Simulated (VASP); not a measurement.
# Ta4N5 (I4/m) in VASP: further runs, part 2 of 2

VASP 6.6.1. Earlier steps stand in the parts before.

### 3 Single point, PBEsol (10.02 Å³/atom)

This run uses another cell than the first one, of 10.02 Å³/atom.

INCAR reads:

```
SYSTEM = Ta4N5
PREC = Accurate ; ENCUT = 600
EDIFF = 1E-6 ; ISMEAR = 0
SIGMA = 0.1 ; LREAL = .FALSE.
LASPH = .TRUE. ; NELM = 120
ALGO = Normal ; ISIF = 2
LWAVE = .FALSE. ; LCHARG = .FALSE.
GGA = PS ; NBANDS = 44
GGA_COMPAT = .FALSE.
```

KPOINTS reads:

```
regular mesh
0
G
  10 10 10
  0 0 0
```

POSCAR reads:

```
Ta4N5
1.0
   -3.2982614043      3.2982614043      2.0722284933
    3.2982614043     -3.2982614043      2.0722284933
    3.2982614043      3.2982614043     -2.0722284933
Ta N
4 5
Direct
    0.7870216770      0.6038300272      0.3908517042
    0.3961699728      0.7870216770      0.1831916499
    0.6038300272      0.2129783230      0.8168083501
    0.2129783230      0.3961699728      0.6091482958
    0.5000000000      0.5000000000      0.0000000000
    0.9096039763      0.2976491659      0.2072531421
    0.7023508341      0.9096039763      0.6119548104
    0.2976491659      0.0903960237      0.3880451896
    0.0903960237      0.7023508341      0.7927468579
```

Potentials or basis: VASP PAW PBE potentials, release 64 (Ta_pv, N).

On the command line:

```bash
$ cat potpaw_PBE.64/Ta_pv/POTCAR potpaw_PBE.64/N/POTCAR > POTCAR
$ mpirun -np 1 vasp_std > vasp.out
```

OUTCAR:

```text
SYSTEM = Ta4N5
   PREC = Accurate
   ENCUT = 600
   EDIFF = 1E-6
   ISMEAR = 0
   LREAL = .FALSE.
   LASPH = .TRUE.
   NELM = 120
   ISIF = 2
   GGA = PS

 ion  position               nearest neighbor table
   1  0.787  0.604  0.391-   5 2.01   8 2.08   8 2.08   7 2.09   9 2.10   6 2.18   2 2.85   3 2.85
                             4 2.87   4 2.87   3 3.03   2 3.03   3 3.03   2 3.03   4 3.13
   2  0.396  0.787  0.183-   5 2.01   6 2.08   6 2.08   9 2.09   8 2.10   7 2.18   1 2.85   4 2.85
                             3 2.87   3 2.87   4 3.03   1 3.03   4 3.03   1 3.03   3 3.13
   3  0.604  0.213  0.817-   5 2.01   9 2.08   9 2.08   6 2.09   7 2.10   8 2.18   4 2.85   1 2.85
                             2 2.87   2 2.87   1 3.03   4 3.03   1 3.03   4 3.03   2 3.13
   4  0.213  0.396  0.609-   5 2.01   7 2.08   7 2.08   8 2.09   6 2.10   9 2.18   3 2.85   2 2.85
                             1 2.87   1 2.87   2 3.03   3 3.03   2 3.03   3 3.03   1 3.13
   5  0.500  0.500  0.000-   1 2.01   4 2.01   3 2.01   2 2.01
   6  0.910  0.298  0.207-   2 2.08   2 2.08   3 2.09   4 2.10   1 2.18
   7  0.702  0.910  0.612-   4 2.08   4 2.08   1 2.09   3 2.10   2 2.18
   8  0.298  0.090  0.388-   1 2.08   1 2.08   4 2.09   2 2.10   3 2.18
   9  0.090  0.702  0.793-   3 2.08   3 2.08   2 2.09   1 2.10   4 2.18

  LATTYP: Found a body centered tetragonal cell.
 ALAT       =     6.5965228086
 C/A-ratio  =     0.6282790353

  Lattice vectors:

 A1 = (  -3.2982614043,   3.2982614043,   2.0722284933)
 A2 = (   3.2982614043,  -3.2982614043,   2.0722284933)
 A3 = (   3.2982614043,   3.2982614043,  -2.0722284933)

Analysis of symmetry for initial positions (statically):
=====================================================================
 Subroutine PRICEL returns:
 Original cell was already a primitive cell.

 Routine SETGRP: Setting up the symmetry group for a
 body centered tetragonal supercell.

 Subroutine GETGRP returns: Found  8 space group operations
 (whereof  8 operations were pure point group operations)
 out of a pool of 16 trial point group operations.

The static configuration has the point symmetry C_4h.

Analysis of symmetry for dynamics (positions and initial velocities):
[... 156 lines left out ...]
 non-spin polarized calculation
 Gauss-broadening in eV      SIGMA  =   0.10
  energy-cutoff  :      600.00
  volume of cell :       90.17
 maximum number of plane-waves:      3045
 NGX is ok and might be reduce to    42

 number of electron      69.0000003 magnetization

 Free energy of the ion-electron system (eV)
  ---------------------------------------------------
  ext. energy  EPLUGINS =         0.00000000
  ---------------------------------------------------
  free energy    TOTEN  =      -103.48043143 eV

  energy without entropy =     -103.47364700  energy(sigma->0) =     -103.47703921

 E-fermi :   8.6506     XC(G=0): -13.4425

 val. band max:        8.6410337753   @ k =   0.3000   0.0000  -0.0000
 cond. band min:       8.6632957189   @ k =  -0.2000   0.2000  -0.1000
 fundamental gap:      0.0222619437
 Fermi energy:         8.6505668283

 k-point     1 :       0.0000    0.0000    0.0000
  band No.  band energies     occupation
      1     -27.4215      2.00000
      2     -27.4048      2.00000
      3     -27.1808      2.00000
      4     -27.1808      2.00000
      5     -27.1712      2.00000
      6     -27.1712      2.00000
[... 1117 lines left out ...]
     43      12.1383      0.00000
     44      13.0389      0.00000

 [... further k-points ...]

------------------------ aborting loop because EDIFF is reached ----------------------------------------

  FORCE on cell =-STRESS in cart. coord.  units (eV):
  Direction    XX          YY          ZZ          XY          YZ          ZX
  --------------------------------------------------------------------------------------
  -------------------------------------------------------------------------------------
  Total       20.7505753     20.7505753     20.6997280      0.0000001     -0.0000000      0.0000000
  in kB      368.6998382    368.6998382    367.7963743      0.0000016     -0.0000000      0.0000000
  external PRESSURE =     368.3986836 kB  Pullay stress =       0.0000000 kB

 VOLUME and BASIS-vectors are now :
 -----------------------------------------------------------------------------
  energy-cutoff  :      600.00
  volume of cell :       90.17
      direct lattice vectors                 reciprocal lattice vectors
    -3.298261404  3.298261404  2.072228493     0.000000000  0.151595019  0.241286133
     3.298261404 -3.298261404  2.072228493     0.151595019  0.000000000  0.241286133
     3.298261404  3.298261404 -2.072228493     0.151595019  0.151595019  0.000000000

 POSITION                                       TOTAL-FORCE (eV/Angst)
 -----------------------------------------------------------------------------------
      0.68492      1.89335      2.07223         0.000047      0.008227     -0.000000
      1.89335     -0.68492      2.07223         0.008227     -0.000047      0.000000
      1.40492      3.98318      0.00000        -0.008227      0.000047     -0.000000
      2.61334      1.40492      0.00000        -0.000047     -0.008227      0.000000
      0.00000      0.00000      2.07223         0.000000      0.000000     -0.000000
     -1.33481      2.70196      2.07223        -0.022932      0.013581     -0.000000
      2.70196      1.33481      2.07223         0.013581      0.022932     -0.000000
      0.59630      1.96345      0.00000        -0.013581     -0.022932      0.000000
      4.63307      0.59630     -0.00000         0.022932     -0.013581      0.000000
 -----------------------------------------------------------------------------------
    total drift:                               -0.000000     -0.000000     -0.000000

  FREE ENERGIE OF THE ION-ELECTRON SYSTEM (eV)
  ---------------------------------------------------
  free  energy   TOTEN  =      -103.4804314264 eV

  energy  without entropy=     -103.4736469986  energy(sigma->0) =     -103.47703921
```

OSZICAR:

```text
N       E                     dE             d eps       ncg     rms          rms(c)
DAV:   1     0.736641304045E+03    0.73664E+03   -0.41310E+04 12728   0.185E+03
DAV:   2    -0.588388194730E+02   -0.79548E+03   -0.77052E+03 14260   0.537E+02
DAV:   3    -0.116241663515E+03   -0.57403E+02   -0.56507E+02 15288   0.139E+02
DAV:   4    -0.117541213746E+03   -0.12996E+01   -0.12916E+01 15736   0.205E+01
DAV:   5    -0.117561841390E+03   -0.20628E-01   -0.20595E-01 15484   0.233E+00    0.641E+01
DAV:   6    -0.103912059211E+03    0.13650E+02   -0.69117E+01 15504   0.424E+01    0.281E+01
DAV:   7    -0.103602520852E+03    0.30954E+00   -0.32084E+00 15360   0.928E+00    0.157E+01
DAV:   8    -0.103489861310E+03    0.11266E+00   -0.28810E-01 14668   0.316E+00    0.116E+00
DAV:   9    -0.103480363506E+03    0.94978E-02   -0.50014E-02 15960   0.102E+00    0.305E-01
DAV:  10    -0.103480606927E+03   -0.24342E-03   -0.42185E-03 15664   0.435E-01    0.147E-01
DAV:  11    -0.103480420512E+03    0.18641E-03   -0.10613E-03 15332   0.173E-01    0.296E-02
DAV:  12    -0.103480432363E+03   -0.11851E-04   -0.14652E-04 15260   0.585E-02    0.239E-02
DAV:  13    -0.103480431426E+03    0.93646E-06   -0.88709E-06 14796   0.171E-02
   1 F= -.10348043E+03 E0= -.10347704E+03  d E =-.678443E-02
```

Wall time 18 min (1 thread of Intel Xeon Platinum 8259CL at 2.50GHz (Skylake/Cascade Lake), shared host); peak memory 0.63 GiB.

Results:

| Property | Result |
| --- | --- |
| Free energy | -103.4804 eV |
| Pressure | 36.8 GPa |
| Largest force | 0.027 eV/Å |
| Band gap on the k mesh | zero (an odd number of electrons rules out a gap without spin polarisation) |

Forces in eV/Å, atoms in the order of the input:
```
Ta   0.000  0.008  0.000
Ta   0.008  0.000  0.000
Ta  -0.008  0.000  0.000
Ta   0.000 -0.008  0.000
N    0.000  0.000  0.000
N   -0.023  0.014  0.000
N    0.014  0.023  0.000
N   -0.014 -0.023  0.000
N    0.023 -0.014  0.000
```

Levels at points of the mesh, in eV from the Fermi level:
```csv
k point,band 31,band 32,band 33,band 34,band 35,band 36,band 37,band 38,band 39,band 40
"(0.00, 0.00, 0.00)",-2.63,-2.63,-1.48,-1.48,-1.22,0.46,0.66,1.26,1.26,1.91
"(0.50, 0.00, 0.00)",-4.46,-3.05,-1.24,0.66,1.25,1.75,1.90,2.20,2.41,2.98
"(0.50, 0.50, 0.00)",-3.51,-3.47,-3.27,-1.90,-0.37,0.32,0.59,1.89,1.99,2.23
"(0.50, 0.50, 0.50)",-3.53,-3.53,-3.47,-2.40,-2.00,-0.73,-0.73,3.21,3.21,3.22
```

Caveat: the cell stands under pressure; the PAW data sets were made with another functional, which shifts forces and pressure a little; spin-orbit coupling is left out, which moves the levels of the heavy elements; an odd number of electrons without spin polarisation forces a metal; a magnetic or distorted state may lie lower.

### 4 Relaxation of cell and atoms, PBEsol

This run uses another cell than the first one, of 11.01 Å³/atom.

INCAR reads:

```
  PREC = Accurate
  ENCUT = 600
  EDIFF = 1E-6
  ISMEAR = -1
  SIGMA = 0.15
  LREAL = False
  LASPH = True
  NELM = 60
  ALGO = Fast
  ISIF = 3
  LWAVE = False
  LCHARG = False
  GGA = PS
  IBRION = 2
  NSW = 80
  EDIFFG = -0.001
```

KPOINTS reads:

```
Automatic mesh
0
Gamma
  10 10 10
```

POSCAR reads:

```
Ta4N5
1.0
   -3.4127997727      3.4127997727      2.1268887575
    3.4127997727     -3.4127997727      2.1268887575
    3.4127997727      3.4127997727     -2.1268887575
Ta N
4 5
Direct
    0.7843847853      0.6048724998      0.3892572851
    0.3951275002      0.7843847853      0.1795122855
    0.6048724998      0.2156152147      0.8204877145
    0.2156152147      0.3951275002      0.6107427149
    0.5000000000      0.5000000000      0.0000000000
    0.9081725665      0.3059167658      0.2140893323
    0.6940832342      0.9081725665      0.6022558007
    0.3059167658      0.0918274335      0.3977441993
    0.0918274335      0.6940832342      0.7859106677
```

Potentials or basis: VASP PAW PBE potentials, release 64 (Ta_pv, N).

On the command line:

```bash
$ cat potpaw_PBE.64/Ta_pv/POTCAR potpaw_PBE.64/N/POTCAR > POTCAR
$ mpirun -np 1 vasp_std > vasp.out
```

OUTCAR:

```text
PREC = Accurate
   ENCUT = 600
   EDIFF = 1E-6
   ISMEAR = -1
   LREAL = False
   LASPH = True
   NELM = 60
   ISIF = 3
   GGA = PS
   IBRION = 2
   NSW = 80
   EDIFFG = -0.001

 ion  position               nearest neighbor table
   1  0.784  0.605  0.389-   5 2.07   8 2.13   8 2.13   7 2.16   9 2.19   6 2.21   2 2.93   3 2.93
                             4 2.94   4 2.94   3 3.14   2 3.14   3 3.14   2 3.14   4 3.27
   2  0.395  0.784  0.180-   5 2.07   6 2.13   6 2.13   9 2.16   8 2.19   7 2.21   1 2.93   4 2.93
                             3 2.94   3 2.94   4 3.14   1 3.14   4 3.14   1 3.14   3 3.27
   3  0.605  0.216  0.820-   5 2.07   9 2.13   9 2.13   6 2.16   7 2.19   8 2.21   4 2.93   1 2.93
                             2 2.94   2 2.94   1 3.14   4 3.14   1 3.14   4 3.14   2 3.27
   4  0.216  0.395  0.611-   5 2.07   7 2.13   7 2.13   8 2.16   6 2.19   9 2.21   3 2.93   2 2.93
                             1 2.94   1 2.94   2 3.14   3 3.14   2 3.14   3 3.14   1 3.27
   5  0.500  0.500  0.000-   1 2.07   4 2.07   3 2.07   2 2.07
   6  0.908  0.306  0.214-   2 2.13   2 2.13   3 2.16   4 2.19   1 2.21
   7  0.694  0.908  0.602-   4 2.13   4 2.13   1 2.16   3 2.19   2 2.21
   8  0.306  0.092  0.398-   1 2.13   1 2.13   4 2.16   2 2.19   3 2.21
   9  0.092  0.694  0.786-   3 2.13   3 2.13   2 2.16   1 2.19   4 2.21

  LATTYP: Found a body centered tetragonal cell.
 ALAT       =     6.8255995454
 C/A-ratio  =     0.6232093586

  Lattice vectors:

 A1 = (  -3.4127997727,   3.4127997727,   2.1268887575)
[... 321 lines left out ...]
--------------------------------------- Ionic step       16  -------------------------------------------

 number of electron      69.0000004 magnetization

------------------------ aborting loop because EDIFF is reached ----------------------------------------
[... 81 lines left out ...]
--------------------------------------- Ionic step       18  -------------------------------------------

 number of electron      69.0000004 magnetization

 Free energy of the ion-electron system (eV)
  ---------------------------------------------------
  ext. energy  EPLUGINS =         0.00000000
  ---------------------------------------------------
  free energy    TOTEN  =      -104.51626515 eV

  energy without entropy =     -104.38443681  energy(sigma->0) =     -104.45035098

 E-fermi :   7.5956     XC(G=0): -12.8976

 val. band max:        7.5838220144   @ k =  -0.4000  -0.4000   0.3000
 cond. band min:       7.6136795613   @ k =  -0.2000   0.5000   0.0000
 fundamental gap:      0.0298575469
 Fermi energy:         7.5956482642

 k-point     1 :       0.0000    0.0000    0.0000
  band No.  band energies     occupation
      1     -28.4295      2.00000
      2     -28.4221      2.00000
      3     -28.2761      2.00000
      4     -28.2761      2.00000
      5     -28.2675      2.00000
      6     -28.2675      2.00000
[... 1045 lines left out ...]
     40      10.0296      0.00000
     41      10.3415      0.00000

 [... further k-points ...]

------------------------ aborting loop because EDIFF is reached ----------------------------------------

  FORCE on cell =-STRESS in cart. coord.  units (eV):
  Direction    XX          YY          ZZ          XY          YZ          ZX
  --------------------------------------------------------------------------------------
  -------------------------------------------------------------------------------------
  Total        0.0013619      0.0013619     -0.0025195     -0.0000000      0.0000000     -0.0000000
  in kB        0.0219656      0.0219656     -0.0406371     -0.0000000      0.0000000     -0.0000000
  external PRESSURE =       0.0010980 kB  Pullay stress =       0.0000000 kB
[... 24 lines left out ...]
  FREE ENERGIE OF THE ION-ELECTRON SYSTEM (eV)
  ---------------------------------------------------
  free  energy   TOTEN  =      -104.5162651506 eV

  energy  without entropy=     -104.3844368062  energy(sigma->0) =     -104.45035098

 reached required accuracy - stopping structural energy minimisation
```

OSZICAR:

```text
N       E                     dE             d eps       ncg     rms          rms(c)
DAV:   1     0.722674286645E+03    0.72267E+03   -0.41652E+04 11928   0.195E+03
DAV:   2    -0.627615749503E+02   -0.78544E+03   -0.76940E+03 13605   0.549E+02
DAV:   3    -0.117592167385E+03   -0.54831E+02   -0.54223E+02 14802   0.136E+02
[... 100 lines left out ...]
RMM:   2    -0.104516265099E+03   -0.24474E-06   -0.41812E-06 10463   0.133E-02
  17 F= -.10451627E+03 E0= -.10445036E+03  d E =0.101350E-06
       N       E                     dE             d eps       ncg     rms          rms(c)
DAV:   1    -0.104516265120E+03   -0.26572E-06   -0.25999E-05 12217   0.319E-02    0.142E-03
RMM:   2    -0.104516265151E+03   -0.31027E-07   -0.10914E-06  7056   0.662E-03
  18 F= -.10451627E+03 E0= -.10445035E+03  d E =0.493465E-07
```

It took 78 min on 1 thread of Oxide Virtual Turin-like, shared host; peak memory 0.62 GiB.

Results:

* Free energy: -104.5163 eV
* Relaxed volume: 11.04 Å³/atom
* Relaxed cell: a = 5.278 Å, b = 5.278 Å, c = 5.278 Å, α = 99.37°, β = 99.37°, γ = 132.41°
* Space group after relaxing (to 0.1 Å): I4/m (No. 87)
* Energy gained by relaxing: 0.1 meV/atom
* Ionic steps: 18
* Pressure after relaxing: 0.0 GPa
* Band gap on the k mesh: zero (an odd number of electrons rules out a gap without spin polarisation)

The path:
| step | energy change (eV) | largest force (eV/Å) | pressure (GPa) | volume (Å³) |
| --- | --- | --- | --- | --- |
| 1 | 0.0000 | 0.0386 | 0.83 | 99.09 |
| 2 | 0.0029 | 0.0440 | -1.97 | 99.91 |
| 3 | -0.0007 | 0.0188 | -0.05 | 99.34 |
| 4 | -0.0008 | 0.0052 | 0.02 | 99.33 |
| 5 | -0.0008 | 0.0036 | 0.00 | 99.33 |
| 6 | -0.0008 | 0.0033 | 0.00 | 99.33 |
| 7 | -0.0008 | 0.0031 | 0.00 | 99.33 |
| 8 | -0.0008 | 0.0028 | 0.01 | 99.33 |
| 9 | -0.0008 | 0.0022 | 0.01 | 99.33 |
| 10 | -0.0008 | 0.0020 | 0.01 | 99.33 |
| 11 | -0.0008 | 0.0012 | 0.02 | 99.34 |
| 12 | -0.0008 | 0.0017 | -0.02 | 99.34 |
| 13 | -0.0008 | 0.0014 | -0.02 | 99.34 |
| 14 | -0.0008 | 0.0013 | -0.01 | 99.34 |
| 15 | -0.0008 | 0.0019 | 0.02 | 99.33 |
| 16 | -0.0008 | 0.0011 | 0.01 | 99.33 |
| 17 | -0.0008 | 0.0027 | 0.01 | 99.34 |
| 18 | -0.0008 | 0.0008 | 0.00 | 99.34 |

Final structure:
```yaml
crystal:
  lattice:
    - [-3.41491, 3.41491, 2.12953]
    - [3.41491, -3.41491, 2.12953]
    - [3.41491, 3.41491, -2.12953]
  atoms:
    - { symbol: Ta, position: [0.78456, 0.60486, 0.38942] }
    - { symbol: Ta, position: [0.39514, 0.78456, 0.17970] }
    - { symbol: Ta, position: [0.60486, 0.21544, 0.82030] }
    - { symbol: Ta, position: [0.21544, 0.39514, 0.61058] }
    - { symbol: N, position: [0.50000, 0.50000, 0.00000] }
    - { symbol: N, position: [0.90812, 0.30604, 0.21416] }
    - { symbol: N, position: [0.69396, 0.90812, 0.60208] }
    - { symbol: N, position: [0.30604, 0.09188, 0.39792] }
    - { symbol: N, position: [0.09188, 0.69396, 0.78584] }
```

Levels at points of the mesh, in eV from the Fermi level:
```
           k point  band 33  band 34  band 35  band 36  band 37  band 38
(0.00, 0.00, 0.00)    -1.30    -1.30    -0.97     0.60     0.90     1.12
(0.50, 0.00, 0.00)    -1.12     0.58     1.12     1.55     1.88     2.02
(0.50, 0.50, 0.00)    -2.91    -1.62    -0.46     0.42     0.69     1.69
(0.50, 0.50, 0.50)    -3.19    -1.95    -1.71    -0.52    -0.52     2.62
```

Caveat: the PAW data sets were made with another functional, which shifts forces and pressure a little; spin-orbit coupling is left out, which moves the levels of the heavy elements; an odd number of electrons without spin polarisation forces a metal; a magnetic or distorted state may lie lower.

### 5 Overview

| task | cell | smearing | gap on the mesh (eV) | pressure (GPa) | largest force (eV/Å) |
| --- | --- | --- | --- | --- | --- |
| single point | a = 5.045 Å, angles 99.5, 99.5, 132.0°, 9 atoms, atomic positions A | gaussian 0.1 eV | none | 53.1 | 0.03 |
| single point | a = 5.104 Å, angles 99.5, 99.5, 132.1°, 9 atoms, atomic positions B | gaussian 0.1 eV | none | 36.8 | 0.03 |
| relaxation of cell and atoms | relaxed from a = 5.274 Å, angles 99.4, 99.4, 132.4°, 9 atoms, atomic positions C | fermi-dirac 0.15 eV | none | 0.0 | - |

Alike in all rows: level PBEsol; potentials or basis VASP PAW PBE potentials, release 64 (Ta_pv, N); no spin polarisation; k mesh 10 × 10 × 10; cutoff (eV) 600.

Caveats: the PAW data sets were made with another functional, which shifts forces and pressure a little; spin-orbit coupling is left out, which moves the levels of the heavy elements; an odd number of electrons without spin polarisation forces a metal; a magnetic or distorted state may lie lower; the cell stands under pressure (at least some runs).

Total energies depend on the potentials used, so only differences within one code and one set of settings carry meaning.

The gap in the log of VASP goes by the Fermi energy; the results here count the filled bands.